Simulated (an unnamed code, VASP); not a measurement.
BiMo: VASP beside the unnamed code

INCAR

```
SYSTEM = BiMo
PREC = Accurate
ENCUT = 520
EDIFF = 1E-6
ISMEAR = 0
SIGMA = 0.05
LREAL = .FALSE.
LASPH = .TRUE.
NELM = 80
ALGO = Fast
ISIF = 2
LWAVE = .FALSE.
LCHARG = .FALSE.
GGA = PS
NBANDS = 37
```

KPOINTS

```
Automatic mesh
0
G
  8 8 6
  0 0 0
```

Contents of POSCAR:

```
BiMo
1.0
    4.5244324844      0.0000000000      0.0000000000
   -2.2622162422      3.9182734692      0.0000000000
    0.0000000000      0.0000000000      5.1028384350
Mo Bi
2 2
Direct
    0.0000000000      0.0000000000      0.0000000000
    0.0000000000      0.0000000000      0.5000000000
    0.3510151090      0.6666666667      0.2500000000
    0.6666666667      0.3333333333      0.7500000000
```

Input for the unnamed code:

```yaml
crystal:
  lattice:
    - [4.5244324844, 0.0, 0.0]
    - [-2.2622162422, 3.9182734692, 0.0]
    - [0.0, 0.0, 5.102838435]
  atoms:
    - { symbol: Mo, position: [0.0, 0.0, 0.0] }
    - { symbol: Mo, position: [0.0, 0.0, 0.5] }
    - { symbol: Bi, position: [0.351015109, 0.6666666667, 0.25] }
    - { symbol: Bi, position: [0.6666666667, 0.3333333333, 0.75] }
basis:
  ecutwfc: 420
  ecutrho_ratio: 4
kpoints:
  mp_grid: { grid: [8, 8, 6] }
hamiltonian:
  xc: pbesol
scf:
  occupations: { method: gaussian, width: 0.05 }
output:
  forces: true
  stress: true
  eigenvalues: true
```

Alike in both runs: task single point; functional PBEsol; k mesh 8 × 8 × 6; occupations gaussian, width 0.05 eV; no spin polarisation.

|  | VASP | unnamed code |
| --- | --- | --- |
| version | VASP 6.6.1 | unnamed code |
| potentials or method | VASP PAW PBE potentials, release 64 (Mo_sv, Bi_d) | scalar-relativistic, plane waves, PAW |
| plane-wave cutoff (eV) | 520 | 420 |
| valence electrons in the cell | 58 | 58 |

The unnamed code gave:

| Property | Result |
| --- | --- |
| gap on the k mesh at the Fermi level (eV) | none |
| pressure (GPa) | 0.2 |
| traceless stress, the component that is largest in VASP (GPa) | 1.29 |
| rms of the force components (eV/Å) | 0.232 |

Question: What did VASP give for the same quantities?

Answer: gap on the k mesh at the Fermi level (eV): none; pressure (GPa): 0.3; traceless stress, the component that is largest in VASP (GPa): 1.30; rms of the force components (eV/Å): 0.233.

VASP's potentials were made for PBE, not for PBEsol. Atom by atom the forces differ by 0.001 eV/Å (rms over components). A gap of «none» marks a metal or a gap that the smearing closes.

Neither program's run includes spin-orbit coupling.
